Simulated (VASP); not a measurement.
Here is a VASP 6.6.1 calculation.

File INCAR:

```
SYSTEM = Sn
  ALGO = Normal
  EDIFF = 1E-6
  ENCUT = 400
  GGA = PE
  GGA_COMPAT = .FALSE.
  ISIF = 2
  ISMEAR = 0
  LASPH = .TRUE.
  LCHARG = .TRUE.
  LELF = .TRUE.
  LREAL = .FALSE.
  LVHAR = .TRUE.
  LWAVE = .FALSE.
  NBANDS = 28
  NELM = 120
  PREC = Accurate
  SIGMA = 0.1
```

The input KPOINTS:

```
k-points
0
G
  12 10 4
  0 0 0
```

POSCAR

```
Sn
1.0
    3.1321000000      0.0000000000      0.0000000000
    0.0000000000      3.2344192323      0.0000000000
    0.0000000000      0.0000000000     11.6216409558
Sn
3
Direct
    0.0000000000      0.5000000000      0.2560430000
    0.0000000000      0.0000000000      0.5000000000
    0.0000000000      0.5000000000      0.7439570000
```

Potentials or basis: VASP PAW PBE potentials, release 64 (Sn_d).

Command:

```sh
$ cat potpaw_PBE.64/Sn_d/POTCAR > POTCAR
$ mpirun -np 1 vasp_std > vasp.out
```

Task: Estimate the pressure.

Result: -1.7 GPa.

Task: Estimate the largest force.

Result: 0.099 eV/Å.

Task: What does it give for the band gap on the k mesh?

Result: Zero (bands 21 and 22 overlap by 4.65 eV).

Forces in eV/Å, atoms in the order of the input:
```
Sn   0.000  0.000  0.099
Sn   0.000  0.000  0.000
Sn   0.000  0.000 -0.099
```

Caveat: spin-orbit coupling is left out, which moves the levels of the heavy elements.

The PBE single point behind this (3 atoms in its input) needed 4.8 min (wall time) on one MPI rank of Intel Xeon 8259CL. The host was shared with other jobs, which can slow a run.
